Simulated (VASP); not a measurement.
# Ag3HO (Pm-3m) in VASP: notebook

Runs on Ag3HO. Level: PBEsol. Tasks: single point.

Program: VASP 6.6.1. These are calculated values, not measurements. Logs are shortened: lines on timing, memory, paths and dates and some standing lists are left out, and cuts for length are marked.

## (1) The cell of the first run

It takes space group Pm-3m (No. 221, cubic). Conventional cell: a = 4.294 Å, b = 4.294 Å, c = 4.294 Å, α = 90.00°, β = 90.00°, γ = 90.00°. H (site symmetry m-3m) has 12 Ag at 3.04 Å and 8 O at 3.72 Å within 4.0 Å. Within 2.8 Å of O (site symmetry m-3m) lie 6 Ag at 2.15 Å. Ag (site symmetry 4/mmm) has 2 O at 2.15 Å within 2.8 Å.

## (2) Single point, PBEsol

The input, INCAR:

```
ALGO = Normal
EDIFF = 1E-6
ENCUT = 600
GGA = PS
GGA_COMPAT = False
ISIF = 2
ISMEAR = 0
LASPH = True
LCHARG = False
LREAL = False
LWAVE = False
NBANDS = 28
NELM = 120
PREC = Accurate
SIGMA = 0.05
```

The input, KPOINTS:

```
k-points
0
Gamma
  4 4 4
```

The input, POSCAR:

```
Ag3HO
1.0
    4.2940712248      0.0000000000      0.0000000000
    0.0000000000      4.2940712248      0.0000000000
    0.0000000000      0.0000000000      4.2940712248
H O Ag
1 1 3
Direct
    0.0000000000      0.0000000000      0.0000000000
    0.5000000000      0.5000000000      0.5000000000
    0.5000000000      0.5000000000      0.0000000000
    0.5000000000      0.0000000000      0.5000000000
    0.0000000000      0.5000000000      0.5000000000
```

Potentials or basis: VASP PAW PBE potentials, release 64 (H, O, Ag).

Launch:

```
cat potpaw_PBE.64/H/POTCAR potpaw_PBE.64/O/POTCAR potpaw_PBE.64/Ag/POTCAR > POTCAR
mpirun -np 1 vasp_std > vasp.out
```

OUTCAR:

```text
EDIFF = 1E-6
   ENCUT = 600
   GGA = PS
   ISIF = 2
   ISMEAR = 0
   LASPH = True
   LREAL = False
   NELM = 120
   PREC = Accurate

 ion  position               nearest neighbor table
   1  0.000  0.000  0.000-
   2  0.500  0.500  0.500-   3 2.15   4 2.15   5 2.15   3 2.15   4 2.15   5 2.15
   3  0.500  0.500  0.000-   2 2.15   2 2.15   5 3.04   4 3.04   4 3.04   5 3.04   4 3.04   4 3.04
                             5 3.04   5 3.04
   4  0.500  0.000  0.500-   2 2.15   2 2.15   5 3.04   3 3.04   3 3.04   3 3.04   5 3.04   3 3.04
                             5 3.04   5 3.04
   5  0.000  0.500  0.500-   2 2.15   2 2.15   4 3.04   3 3.04   4 3.04   3 3.04   3 3.04   4 3.04
                             3 3.04   4 3.04

  LATTYP: Found a simple cubic cell.
 ALAT       =     4.2940712248

  Lattice vectors:

 A1 = (   4.2940712248,   0.0000000000,   0.0000000000)
 A2 = (   0.0000000000,   4.2940712248,   0.0000000000)
 A3 = (   0.0000000000,   0.0000000000,   4.2940712248)

Analysis of symmetry for initial positions (statically):
=====================================================================
 Subroutine PRICEL returns:
 Original cell was already a primitive cell.

 Routine SETGRP: Setting up the symmetry group for a
 simple cubic supercell.

 Subroutine GETGRP returns: Found 48 space group operations
 (whereof 48 operations were pure point group operations)
 out of a pool of 48 trial point group operations.

The static configuration has the point symmetry O_h .

Analysis of symmetry for dynamics (positions and initial velocities):
=====================================================================
 Subroutine PRICEL returns:
 Original cell was already a primitive cell.

 Routine SETGRP: Setting up the symmetry group for a
 simple cubic supercell.

 Subroutine GETGRP returns: Found 48 space group operations
 (whereof 48 operations were pure point group operations)
 out of a pool of 48 trial point group operations.

The dynamic configuration has the point symmetry O_h .

 Subroutine INISYM returns: Found 48 space group operations
 (whereof 48 operations are pure point group operations),
 and found     1 'primitive' translations

----------------------------------------------------------------------------------------

                                     Primitive cell

  volume of cell :      79.1786

  direct lattice vectors                    reciprocal lattice vectors
     4.294071225  0.000000000  0.000000000     0.232879230  0.000000000  0.000000000
     0.000000000  4.294071225  0.000000000     0.000000000  0.232879230  0.000000000
     0.000000000  0.000000000  4.294071225     0.000000000  0.000000000  0.232879230

  length of vectors
     4.294071225  4.294071225  4.294071225     0.232879230  0.232879230  0.232879230

  position of ions in fractional coordinates (direct lattice)
     0.000000000  0.000000000  0.000000000
     0.500000000  0.500000000  0.500000000
     0.500000000  0.500000000  0.000000000
     0.500000000  0.000000000  0.500000000
     0.000000000  0.500000000  0.500000000

  ion indices of the primitive-cell ions
   primitive index   ion index
                 1           1
                 2           2
                 3           3
                 4           4
                 5           5

----------------------------------------------------------------------------------------

 KPOINTS: k-points

Automatic generation of k-mesh.
 Grid dimensions read from file:
 generate k-points for:    4    4    4

 Generating k-lattice:

  Cartesian coordinates                     Fractional coordinates (reciprocal lattice)
     0.058219807  0.000000000  0.000000000     0.250000000  0.000000000  0.000000000
     0.000000000  0.058219807  0.000000000     0.000000000  0.250000000  0.000000000
     0.000000000  0.000000000  0.058219807     0.000000000  0.000000000  0.250000000

  Length of vectors
     0.058219807  0.058219807  0.058219807

  Shift w.r.t. Gamma in fractional coordinates (k-lattice)
     0.000000000  0.000000000  0.000000000

 Subroutine IBZKPT returns following result:
 ===========================================

 Found     10 irreducible k-points:

 Following reciprocal coordinates:
            Coordinates               Weight
  0.000000  0.000000  0.000000      1.000000
  0.250000  0.000000  0.000000      6.000000
  0.500000  0.000000  0.000000      3.000000
  0.250000  0.250000  0.000000     12.000000
  0.500000  0.250000  0.000000     12.000000
  0.500000  0.500000  0.000000      3.000000
  0.250000  0.250000  0.250000      8.000000
  0.500000  0.250000  0.250000     12.000000
  0.500000  0.500000  0.250000      6.000000
  0.500000  0.500000  0.500000      1.000000
   k-points           NKPTS =     10   k-points in BZ     NKDIM =     10   number of bands    NBANDS=     28
   number of dos      NEDOS =    301   number of ions     NIONS =      5
   total plane-waves  NPLWV =  46656
   dimension x,y,z NGX =    36 NGY =   36 NGZ =   36
   dimension x,y,z NGXF=    72 NGYF=   72 NGZF=   72
   ions per type =               1   1   3
   NGX,Y,Z   is equivalent  to a cutoff of  13.94, 13.94, 13.94 a.u.
   NGXF,Y,Z  is equivalent  to a cutoff of  27.87, 27.87, 27.87 a.u.
 SYSTEM =  unknown system
   PREC   = accura    normal or accurate (medium, high low for compatibility)
   ISTART =      0    job   : 0-new  1-cont  2-samecut
   ICHARG =      2    charge: 1-file 2-atom 10-const
   ISPIN  =      1    spin polarized calculation?
   LNONCOLLINEAR =      F non collinear calculations
   LSORBIT =      F    spin-orbit coupling
   LASPH  =      T    aspherical Exc in radial PAW
   ENCUT  =  600.0 eV  44.10 Ry    6.64 a.u.   8.58  8.58  8.58*2*pi/ulx,y,z
   NELM   =    120;   NELMIN=  2; NELMDL= -5     # of ELM steps
   EDIFF  = 0.1E-05   stopping-criterion for ELM
   LREAL  =      F    real-space projection
   EDIFFG = 0.1E-04   stopping-criterion for IOM
   NSW    =      0    number of steps for IOM
   IBRION =     -1    ionic relax: 0-MD 1-quasi-New 2-CG
   NFREE  =      0    steps in history (QN), initial steepest desc. (CG)
   ISIF   =      2    stress and relaxation
   ISYM   =      2    0-nonsym 1-usesym 2-fastsym
   POTIM  = 0.5000    time-step for ionic-motion
   TEBEG  =    0.0;   TEEND  =   0.0 temperature during run
   PSTRESS=    0.0 pullay stress
   NELECT =      40.0000    total number of electrons
   NUPDOWN=      -1.0000    fix difference up-down
   EMIN   =  10.00;   EMAX   =-10.00  energy-range for DOS
   EFERMI =   0.00;   METHOD = LEGACY
   ISMEAR =     0;   SIGMA  =   0.05  broadening in eV -4-tet -1-fermi 0-gaus
   EFERMI_NEDOS =   21; number of points for ismear=-14 and -15
   IALGO  =     38    algorithm
   IMIX   =      4    mixing-type and parameters
     AMIX     =   0.40;   BMIX     =  1.00
     AMIX_MAG =   1.60;   BMIX_MAG =  1.00
  volume/ion in A,a.u.               =      15.84       106.86
  Fermi-wavevector in a.u.,A,eV,Ry     =   1.303844  2.463908 23.130024  1.700009
  Thomas-Fermi vector in A             =   2.434819
   LORBIT       =      0    0 simple, 1 ext, 2 COOP (PROOUT), +10 PAW based schemes
   GGA     = PS    functional components
   LHFCALC =     F    Hartree Fock is set to
   AEXX    =    0.0000 exact exchange contribution
   IVDW    =     0    specifies the selected vdW correction
   LEPSILON=     F    determine dielectric tensor
   LRPA    =     F    only Hartree local field effects (RPA)
 non-spin polarized calculation
 Gauss-broadening in eV      SIGMA  =   0.05
  energy-cutoff  :      600.00
  volume of cell :       79.18
 maximum number of plane-waves:      2680
 NGX is ok and might be reduce to    36
   NGX = 17   NGY = 17   NGZ = 17

 number of electron      39.9999988 magnetization

 Free energy of the ion-electron system (eV)
  ---------------------------------------------------
  ext. energy  EPLUGINS =         0.00000000
  ---------------------------------------------------
  free energy    TOTEN  =       -15.77984058 eV

  energy without entropy =      -15.77850056  energy(sigma->0) =      -15.77917057

 E-fermi :   4.5655     XC(G=0): -10.7233

 val. band max:        4.3867897808   @ k =   0.5000   0.2500   0.2500
 cond. band min:       4.5838372504   @ k =   0.5000   0.0000   0.0000
 fundamental gap:      0.1970474697
 Fermi energy:         4.5655454177

 k-point     1 :       0.0000    0.0000    0.0000
  band No.  band energies     occupation
      1     -15.1390      2.00000
      2      -0.8775      2.00000
      3      -0.4909      2.00000
      4      -0.4909      2.00000
      5      -0.4909      2.00000
      6      -0.3554      2.00000
[... 20 lines left out ...]
     27      15.3937      0.00000
     28      15.3937      0.00000

 k-point     2 :       0.2500    0.0000    0.0000
  band No.  band energies     occupation
      1     -15.0423      2.00000
      2      -1.9056      2.00000
      3      -1.0398      2.00000
      4      -1.0398      2.00000
      5      -0.4445      2.00000
      6      -0.2967      2.00000
[... 20 lines left out ...]
     27      13.4334      0.00000
     28      14.0143      0.00000

 k-point     3 :       0.5000    0.0000    0.0000
  band No.  band energies     occupation
      1     -14.9415      2.00000
      2      -2.7682      2.00000
      3      -1.2823      2.00000
      4      -1.2823      2.00000
      5      -0.2319      2.00000
      6       0.1046      2.00000
[... 20 lines left out ...]
     27      11.8997      0.00000
     28      11.8997      0.00000

 k-point     4 :       0.2500    0.2500    0.0000
  band No.  band energies     occupation
      1     -14.9446      2.00000
      2      -2.1338      2.00000
      3      -2.1142      2.00000
      4      -1.3747      2.00000
      5      -0.0796      2.00000
      6       0.0385      2.00000
[... 144 lines left out ...]
     27      15.3017      0.00000
     28      16.2218      0.00000

 k-point     9 :       0.5000    0.5000    0.2500
  band No.  band energies     occupation
      1     -14.6388      2.00000
      2      -3.2065      2.00000
      3      -3.2065      2.00000
      4      -2.6426      2.00000
      5      -0.1090      2.00000
      6       0.5290      2.00000
[... 20 lines left out ...]
     27      13.4480      0.00000
     28      16.8740      0.00000

 k-point    10 :       0.5000    0.5000    0.5000
  band No.  band energies     occupation
      1     -14.5333      2.00000
      2      -3.3363      2.00000
      3      -3.3363      2.00000
      4      -3.3363      2.00000
      5      -0.3479      2.00000
      6       0.5275      2.00000
[... 20 lines left out ...]
     27      10.9248      0.00000
     28      19.2569      0.00000

------------------------ aborting loop because EDIFF is reached ----------------------------------------

  FORCE on cell =-STRESS in cart. coord.  units (eV):
  Direction    XX          YY          ZZ          XY          YZ          ZX
  --------------------------------------------------------------------------------------
  -------------------------------------------------------------------------------------
  Total        0.7165116      0.7165116      0.7165116     -0.0000000      0.0000000      0.0000000
  in kB       14.4986007     14.4986007     14.4986007     -0.0000000      0.0000000      0.0000000
  external PRESSURE =      14.4986007 kB  Pullay stress =       0.0000000 kB

 VOLUME and BASIS-vectors are now :
 -----------------------------------------------------------------------------
  energy-cutoff  :      600.00
  volume of cell :       79.18
      direct lattice vectors                 reciprocal lattice vectors
     4.294071225  0.000000000  0.000000000     0.232879230  0.000000000  0.000000000
     0.000000000  4.294071225  0.000000000     0.000000000  0.232879230  0.000000000
     0.000000000  0.000000000  4.294071225     0.000000000  0.000000000  0.232879230

 POSITION                                       TOTAL-FORCE (eV/Angst)
 -----------------------------------------------------------------------------------
      0.00000      0.00000      0.00000         0.000000      0.000000      0.000000
      2.14704      2.14704      2.14704         0.000000      0.000000      0.000000
      2.14704      2.14704      0.00000         0.000000      0.000000      0.000000
      2.14704      0.00000      2.14704         0.000000      0.000000      0.000000
      0.00000      2.14704      2.14704         0.000000      0.000000      0.000000
 -----------------------------------------------------------------------------------
    total drift:                                0.000000      0.000000      0.000000

  FREE ENERGIE OF THE ION-ELECTRON SYSTEM (eV)
  ---------------------------------------------------
  free  energy   TOTEN  =       -15.7798405808 eV

  energy  without entropy=      -15.7785005594  energy(sigma->0) =      -15.77917057
```

It took 33 s on 1 thread of Intel Xeon (Emerald Rapids), shared host; peak memory 0.21 GiB.

Results:

| Item | Value |
| --- | --- |
| Free energy | -15.7798 eV |
| Pressure | 1.4 GPa |
| Band gap on the k mesh | zero (bands 20 and 21 overlap by 0.03 eV) |

Caveat: the k points lie up to 0.37 Å⁻¹ apart; semilocal functionals underestimate gaps, and a narrow one can read as zero; the PAW data sets were made with another functional, which shifts forces and pressure a little.

(Continued in part 2 of 2.)

The gap in the log of VASP goes by the Fermi energy; the results here count the filled bands.